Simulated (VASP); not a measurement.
Here is a VASP 6.6.1 calculation.

The input INCAR:

```
ALGO = Normal ; EDIFF = 1E-6
ENCUT = 600 ; GGA = PE
GGA_COMPAT = F ; ISIF = 2
ISMEAR = 0 ; LASPH = T
LCHARG = F ; LREAL = F
LWAVE = F ; NBANDS = 16
NELM = 120 ; PREC = Accurate
SIGMA = 0.1
```

The input KPOINTS:

```
k-points
0
Gamma
  6 6 6
```

POSCAR

```
Si3C
1.0
    0.0000000000      2.8699631000      2.8699631000
    2.8699631000      0.0000000000      2.8699631000
    2.8699631000      2.8699631000      0.0000000000
Si C
3 1
Direct
    0.7500000000      0.7500000000      0.7500000000
    0.2500000000      0.2500000000      0.2500000000
    0.5000000000      0.5000000000      0.5000000000
    0.0000000000      0.0000000000      0.0000000000
```

Potentials or basis: VASP PAW PBE potentials, release 64 (Si, C).

Launch:

```bash
$ cat potpaw_PBE.64/Si/POTCAR potpaw_PBE.64/C/POTCAR > POTCAR
$ mpirun -np 1 vasp_std > vasp.out
```

(1) Estimate the pressure.

(2) Predict the band gap on the k mesh.

Answers

(1) 6.9 GPa.

(2) zero (bands 8 and 9 overlap by 3.58 eV).

Caveat: the cell stands under pressure.

Timing: the PBE single point behind this (4 atoms in its input) took 22 s on one MPI rank of Intel Xeon (Emerald Rapids). The host was shared, so the time is rough.
